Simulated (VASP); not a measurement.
Tb: single point with PBE

Crystal: Tb.

```
Tb
1.0
    -2.01523    2.01523    2.01523
     2.01523   -2.01523    2.01523
     2.01523    2.01523   -2.01523
Tb
1
Direct
  0.00000 0.00000 0.00000
```

This isn't the form of Tb at room conditions, which is hcp.

```
Program                 : VASP 6.6.1
Task                    : single point
Functional              : PBE
Potentials or basis     : VASP PAW PBE potentials, release 64 (Tb)
Cutoff                  : 520 eV
k mesh                  : 13 × 13 × 13
Occupations             : fermi-dirac, width 0.08 eV
Spin                    : collinear spin, ferromagnetic start
Starting moments        : [6.0] μB
Dipole correction       : no
k mesh for the DOS      : 20 × 20 × 20
Occupations for the DOS : tetrahedron
Further INCAR settings  : ALGO = Normal; EDIFF = 1e-06; NBANDS = 20
```

```yaml
Net_moment: 5.90 μB per cell
Site_moments: Tb +5.69 μB
Valence_electrons_inside_the_program's_atomic_spheres: Tb 16.30
```

Levels at points of the mesh, in eV from the Fermi level:
Spin up:
| k point | band 10 | band 11 | band 12 | band 13 | band 14 | band 15 |
| --- | --- | --- | --- | --- | --- | --- |
| (0.00, 0.00, 0.00) | -3.83 | -3.83 | -3.83 | 1.70 | 1.70 | 1.70 |
| (0.50, 0.00, 0.00) | -3.73 | -3.72 | -2.22 | 0.07 | 1.17 | 3.75 |
| (0.50, 0.50, 0.50) | -3.68 | -3.68 | -1.67 | -1.67 | 5.92 | 5.92 |
Spin down:
```csv
k point,band 3,band 4,band 5,band 6,band 7,band 8,band 9,band 10
"(0.00, 0.00, 0.00)",-20.57,-20.57,-4.64,-0.10,-0.10,-0.10,0.69,0.69
"(0.50, 0.00, 0.00)",-20.82,-20.57,-1.79,-0.04,0.04,0.11,0.54,0.60
"(0.50, 0.50, 0.50)",-21.12,-21.12,-1.28,-1.28,0.19,0.19,0.19,0.51
```

It took 5.2 min on 1 thread of Intel(R) Xeon(R) 6975P-C (Granite Rapids) (shared host), peak memory 0.43 GiB.

Caveat: the magnetic or orbital state may not be the lowest; spin-orbit coupling is left out, which moves the levels of the heavy elements; semilocal functionals describe open f shells poorly, which spoils levels, moments and volumes. The state reached can hang on the start; a lower one may exist.
